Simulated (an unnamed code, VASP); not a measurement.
Two plane-wave programs on SnO2

INCAR

```
  ALGO = Normal
  DIPOL = 0.5 0.5 0.312
  EDIFF = 1E-6
  ENCUT = 520
  GGA = PE
  GGA_COMPAT = F
  IDIPOL = 3
  ISIF = 2
  ISMEAR = -1
  LASPH = T
  LCHARG = F
  LDIPOL = T
  LREAL = F
  LWAVE = F
  NBANDS = 20
  NELM = 120
  NELMDL = -8
  PREC = Accurate
  SIGMA = 0.001
```

The input KPOINTS:

```
k-points
0
Gamma
  6 6 1
```

The input POSCAR:

```
SnO2
1.0
    3.0620983143      0.0000000000      0.0000000000
   -1.5310491572      2.6518549290      0.0000000000
    0.0000000000      0.0000000000     28.8864204808
Sn O
1 2
Direct
    0.3333333333      0.6666666667      0.3115650832
    0.6666666667      0.3333333333      0.3533667837
    0.6666666667      0.3333333333      0.2697633827
```

Input for the unnamed code:

```yaml
crystal:
  lattice:
    - [3.0620983143, 0.0, 0.0]
    - [-1.5310491572, 2.651854929, 0.0]
    - [0.0, 0.0, 28.8864204808]
  atoms:
    - { symbol: Sn, position: [0.3333333333, 0.6666666667, 0.3115650832] }
    - { symbol: O, position: [0.6666666667, 0.3333333333, 0.3533667837] }
    - { symbol: O, position: [0.6666666667, 0.3333333333, 0.2697633827] }
  periodic: [true, true, false]
kpoints:
  mp_grid: { grid: [6, 6, 1] }
hamiltonian:
  xc: pbe
scf:
  occupations: { method: fermi_dirac, width: 0.001 }
  n_extra_bands: 4
output:
  forces: true
  stress: true
  eigenvalues: true
```

Alike in both runs: task single point; functional PBE; k mesh 6 × 6 × 1; occupations fermi-dirac, width 0.001 eV; no spin polarisation.

|  | VASP | unnamed code |
| --- | --- | --- |
| version | VASP 6.6.1 | unnamed code |
| potentials or method | VASP PAW PBE potentials, release 64 (Sn_d, O) | plane waves |
| plane-wave cutoff (eV) | 520 | 420 |
| valence electrons in the cell | 26 | 26 |

```csv
,VASP,unnamed code,unnamed code less VASP
gap on the k mesh at the Fermi level (eV),0.64,0.67,+0.035
rms of the force components (eV/Å),0.341,0.305,-0.0355
```

Atom by atom the forces differ by 0.036 eV/Å (rms over components). The functional is the same, so the differences come from potentials, cutoffs and numerics.

Cost of the runs:

|  | unnamed code | VASP |
| --- | --- | --- |
| wall time | 1.6 s | not given |
| run on | 4 threads | 1 core |
| processor | Arm Neoverse V1 | Intel Xeon Platinum 8375C (Ice Lake) |
| launch command | `dft run input.yaml --threads 4 --pin off --max-ram 4608MiB --backend cpu --events-out ev --progress --plain --runs-dir out` | `mpirun -np 1 vasp_std > vasp.out` |

Each run was timed once on a shared host, so it is rough. A time includes anything else that the run computed. The unnamed code was a development build.
